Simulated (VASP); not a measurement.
The system is Sr4HfO.

```
Sr Hf O
1.0
     4.45311    0.00000    0.00000
     0.00000    4.45311    0.00000
     0.00000    0.00000    7.29374
Sr Hf O
4 1 1
Cartesian
  2.2266 2.2266 5.8054
  2.2266 2.2266 1.4883
  2.2266 0.0000 3.6469
  0.0000 2.2266 3.6469
  0.0000 0.0000 0.0000
  2.2266 2.2266 3.6469
```

The cell was generated, and may not be a known phase.

| Quantity | Value |
| --- | --- |
| Program | VASP 6.6.1 |
| Task | relaxation of cell and atoms |
| Functional | PBE |
| Potentials or basis | VASP PAW PBE potentials, release 64 (Sr_sv, Hf_pv, O) |
| Cutoff | 600 eV |
| k mesh | 4 × 4 × 4 |
| Occupations | gaussian, width 0.1 eV |
| Spin | no spin polarisation |

At the start: pressure 23.5 GPa; volume 24.11 Å³/atom.

Problem. Where does the relaxation end?

Solution. Over 11 steps the energy falls by 662.3 meV/atom and the volume is 35.88 Å³/atom (+48.9 %); space group P4/mmm (No. 123, to 0.1 Å) before and after.

The path:
| step | energy change (eV) | largest force (eV/Å) | pressure (GPa) | volume (Å³) |
| --- | --- | --- | --- | --- |
| 1 | 0.0000 | 4.0379 | 23.48 | 144.64 |
| 2 | -3.5122 | 1.0738 | -2.54 | 231.86 |
| 3 | -3.7775 | 0.5243 | 0.60 | 204.16 |
| 4 | -3.7796 | 0.6014 | 0.17 | 207.07 |
| 5 | -3.7797 | 0.5653 | 0.37 | 205.67 |
| 6 | -3.8825 | 0.2340 | 0.28 | 208.09 |
| 7 | -3.9537 | 0.2261 | 0.23 | 211.91 |
| 8 | -3.9543 | 0.2693 | 0.23 | 212.30 |
| 9 | -3.9647 | 0.1832 | -0.03 | 214.59 |
| 10 | -3.9690 | 0.0915 | -0.32 | 217.32 |
| 11 | -3.9736 | 0.0130 | 0.05 | 215.29 |

Final structure:
```
CELL_PARAMETERS angstrom
4.85312 0.00000 0.00000
0.00000 4.85312 0.00000
0.00000 0.00000 9.14081
ATOMIC_POSITIONS crystal
Sr 0.50000 0.50000 0.81333
Sr 0.50000 0.50000 0.18667
Sr 0.50000 0.00000 0.50000
Sr 0.00000 0.50000 0.50000
Hf 0.00000 0.00000 0.00000
O 0.50000 0.50000 0.50000
```

Caveat: the volume moved by over 15 % at a fixed basis, so the end points are rough.

The PBE cell relaxation behind this (6 atoms in its input) took 20 min of wall time on one MPI rank of AMD EPYC 7R43 (Zen 3). Command: `mpirun -np 1 vasp_std > vasp.out`. The host was shared, so the time is rough.
